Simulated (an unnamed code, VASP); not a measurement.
**One calculation of Au, two programs**

```xyz
4
Lattice="2.7636 0.0000 0.0000 0.0000 4.9333 0.0000 0.0000 0.0000 4.7047" Properties=species:S:1:pos:R:3 pbc="T T T"
Au    0.0000    1.6624    3.5285
Au    1.3818    0.8042    1.1762
Au    1.3818    4.1291    3.5285
Au    0.0000    3.2709    1.1762
```

Change from the starting cell: equal strain along all axes, cell held, atoms relaxed: -2.0 %.

Alike in both runs: functional PBEsol; k mesh 18 × 10 × 12; occupations gaussian, width 0.1 eV; no spin polarisation.

The unnamed code relaxed the structure, and its values are those at the end. VASP's run is a single point on that final structure, the one shown.

```csv
,VASP,unnamed code
version,VASP 6.6.1,unnamed code
potentials or method,"VASP PAW PBE potentials, release 64 (Au)","scalar-relativistic, plane waves, PAW"
plane-wave cutoff (eV),520,420
valence electrons in the cell,44,76
```

The unnamed code gave:

| Property | Result |
| --- | --- |
| gap on the k mesh at the Fermi level (eV) | none |
| pressure (GPa) | 12.4 |
| rms of the force components (eV/Å) | 0.004 |

Question: Estimate VASP's values.

Answer: gap on the k mesh at the Fermi level (eV): none; pressure (GPa): 12.1; rms of the force components (eV/Å): 0.004.

VASP's potentials were made for PBE, not for PBEsol. A gap of «none» marks a metal or a gap that the smearing closes. VASP's potentials hold 44 valence electrons a cell and the unnamed code's 76, so a difference there can come from the potentials and not from the codes. The unnamed code's warnings: stress scf threshold loose.

Neither program's run includes spin-orbit coupling.

Time and hardware:

- unnamed code: 77 s of wall time on 1 thread of an Arm Neoverse V2, started by `dft run input.yaml --threads 1 --pin off --max-ram 2560MiB --backend cpu --events-out ev --progress --plain --runs-dir out`.

Each time is that of a single run on a shared host, so it is rough. The unnamed code's time covers its whole relaxation, of 2 steps. The unnamed code was a development build.
